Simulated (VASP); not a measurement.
Runs of VASP 6.6.1 on Sr. The structure is that of space group P6_3/mmc (No. 194), or close to it. The cells are those of the table. This isn't the form of Sr at room conditions, which is fcc.

```tsv
cell	gap on the mesh (eV)	pressure (GPa)
a = 4.310, b = 4.310, c = 7.156 Å, angles 90.0, 90.0, 120.0°, 2 atoms	none	(a)
a = 4.310, b = 4.310, c = 7.261 Å, angles 90.0, 90.0, 120.0°, 2 atoms	none	-0.3
a = 4.375, b = 4.375, c = 6.944 Å, angles 90.0, 90.0, 120.0°, 2 atoms	none	0.0
a = 4.375, b = 4.375, c = 6.838 Å, angles 90.0, 90.0, 120.0°, 2 atoms	none	0.2
```

Alike in all rows: task single point; level r2SCAN; potentials or basis VASP PAW PBE potentials, release 64 (Sr_sv); no spin polarisation; k mesh 12 × 12 × 8; cutoff (eV) 520; smearing gaussian 0.15 eV.

**Question.** Fill in the values left out.

**Answer.** (a) -0.1.

Caveats: the PAW data sets were made with another functional, which shifts forces and pressure a little.

A k mesh can miss the band edges, and the runs leave out spin-orbit coupling on Sr.

A gap of «none» marks levels without a gap at the run's occupations.

Run times: 4 timed runs behind this (r2SCAN single point; inputs of 2 atoms) took 5.2 to 7.2 min of wall time each, on one MPI rank of Intel Xeon 8481C. Launch command: `mpirun -np 1 vasp_std > vasp.out`. The hosts were shared, so the times are rough.
